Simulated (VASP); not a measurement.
**GaSb: single point with PBEsol**

Crystal: GaSb.

```
Ga Sb
1.0
     0.02445    3.04956    3.02511
     3.04956    0.02445    3.02511
     3.07400    3.07400    0.00000
Ga Sb
1 1
Direct
  0.00123 0.00123 0.99877
  0.24877 0.24877 0.25123
```

| Quantity | Value |
| --- | --- |
| Program | VASP 6.6.1 |
| Task | single point |
| Functional | PBEsol |
| Potentials or basis | VASP PAW PBE potentials, release 64 (Ga_d, Sb) |
| Cutoff | 500 eV |
| k mesh | 10 × 10 × 10 |
| Occupations | gaussian, width 0.01 eV |
| Spin | non-collinear spin, zero start, spin-orbit coupling |
| Starting moments | [[0.0, 0.0, 0.0], [0.0, 0.0, 0.0]] μB |
| Dipole correction | no |
| Further INCAR settings | ALGO = Normal; EDIFF = 1e-06; NBANDS = 30 |

The pressure is 0.9 GPa. The net moment is 0.00 μB per cell. The valence electrons inside the program's atomic spheres are Ga 11.66; Sb 2.51.

Forces in eV/Å, atoms in the order of the input:
```
Ga   0.000  0.000  0.003
Sb   0.000  0.000 -0.003
```

Stress tensor (GPa, compression positive):
```
 0.79 -0.63  0.00
-0.63  0.79  0.00
 0.00  0.00  1.12
```

Moments on the atoms (μB; x, y, z):
```
Ga  0.00 0.00 0.00
Sb  0.00 0.00 0.00
```

Run time: 19 min on 1 thread of Intel Xeon 8259CL, with other jobs on the host, peak memory 0.8 GiB.

Caveat: the PAW data sets were made with another functional, which shifts forces and pressure a little.
